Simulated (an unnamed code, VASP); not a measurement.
ZnF2 in VASP and in the unnamed code

```
CELL_PARAMETERS angstrom
4.73496 0.00000 0.00000
0.00000 4.73496 0.00000
0.00000 0.00000 3.14986
ATOMIC_POSITIONS crystal
Zn 0.00000 0.00000 0.00000
Zn 0.50000 0.50000 0.50000
F 0.30383 0.30383 0.00000
F 0.19617 0.80383 0.50000
F 0.69617 0.69617 0.00000
F 0.80383 0.19617 0.50000
```

Alike in both runs: functional r2SCAN; k mesh 6 × 6 × 10; occupations fermi-dirac, width 0.02 eV; no spin polarisation.

The unnamed code relaxed the structure, and its values are those at the end. VASP's run is a single point on that final structure, the one shown.

|  | VASP | unnamed code |
| --- | --- | --- |
| version | VASP 6.6.1 | unnamed code |
| potentials or method | VASP PAW PBE potentials, release 64 (Zn, F) | PAW plane waves |
| plane-wave cutoff (eV) | 660 | 500 |
| valence electrons in the cell | 52 | 52 |

```tsv
	VASP	unnamed code	unnamed code less VASP
gap on the k mesh at the Fermi level (eV)	4.20	4.25	+0.054
pressure (GPa)	-2.1	-2.3	-0.17
rms of the force components (eV/Å)	0.007	0.000	-0.0070
```

VASP's potentials were made for PBE, not for r2SCAN. The unnamed code's warnings: stress scf threshold loose.

Run times:

- unnamed code: 12 s of wall time on 2 threads of an AMD EPYC 9R45 (Zen 5), started by `dft run input.yaml --threads 2 --pin off --max-ram 5632MiB --backend cpu --events-out ev --progress --plain --runs-dir out`.

Each run was timed once on a host shared with other jobs, which can slow it. The unnamed code's time covers its whole relaxation, of 3 steps. The unnamed code was a development build.
